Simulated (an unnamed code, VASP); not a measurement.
# Sn in VASP and in the unnamed code

File INCAR:

```
PREC = Accurate
ENCUT = 520
EDIFF = 1E-6
ISMEAR = 0
SIGMA = 0.15
LREAL = False
LASPH = True
NELM = 80
ALGO = Fast
ISIF = 2
LWAVE = False
LCHARG = True
GGA = CA
LELF = True
LVHAR = True
NBANDS = 13
```

Contents of KPOINTS:

```
Automatic mesh
0
Gamma
  20 20 20
```

The input POSCAR:

```
Sn
1.0
   -1.7046755023      1.7755470000      2.3221988604
    1.7484024977     -1.7755470000      2.3544851396
    1.7046755023      1.7755470000     -2.3221988604
Sn
1
Direct
    0.0000000000      0.0000000000      0.0000000000
```

Input for the unnamed code:

```yaml
crystal:
  lattice:
    - [-1.7046755023, 1.775547, 2.3221988604]
    - [1.7484024977, -1.775547, 2.3544851396]
    - [1.7046755023, 1.775547, -2.3221988604]
  atoms:
    - { symbol: Sn, position: [0.0, 0.0, 0.0] }
basis:
  ecutwfc: 420
kpoints:
  mp_grid: { grid: [20, 20, 20] }
hamiltonian:
  xc: lda
scf:
  occupations: { method: gaussian, width: 0.15 }
output:
  forces: true
  stress: true
  eigenvalues: true
```

Change from the starting cell: strain +0.0187 x Voigt [0, 0, 0, 0, 1, 0], atoms carried along.

Alike in both runs: task single point; functional LDA; k mesh 20 × 20 × 20; occupations gaussian, width 0.15 eV; no spin polarisation.

```csv
,VASP,unnamed code
version,VASP 6.6.1,unnamed code
potentials or method,"VASP PAW LDA potentials, release 64 (Sn_d)","scalar-relativistic, plane waves, PAW"
plane-wave cutoff (eV),520,420
valence electrons in the cell,14,14
```

The unnamed code gave:

| Property | Result |
| --- | --- |
| gap on the k mesh at the Fermi level (eV) | none |
| pressure (GPa) | -4.7 |
| traceless stress, the component that is largest in VASP (GPa) | 0.34 |

Problem. What did VASP give for the same quantities?

Solution. gap on the k mesh at the Fermi level (eV): none; pressure (GPa): -4.7; traceless stress, the component that is largest in VASP (GPa): 0.35.

LDA's correlation is that of Perdew and Zunger in VASP and of Perdew and Wang (1992) in the unnamed code. A gap of «none» marks a metal or a gap that the smearing closes.

Cost of the runs:

|  | VASP | unnamed code |
| --- | --- | --- |
| wall time | not given | 17 s |
| run on | 1 core | 1 thread |
| processor | AMD EPYC 7R43 (Zen 3) | Intel Xeon 6975P-C (Granite Rapids) |
| launch command | `mpirun -np 1 vasp_std > vasp.out` | `dft run input.yaml --threads 1 --pin off --max-ram 2560MiB --backend cpu --events-out ev --progress --plain --runs-dir out` |

Each time is that of a single run on a shared host, so it is rough. A time includes anything else that the run computed. The unnamed code was a development build.
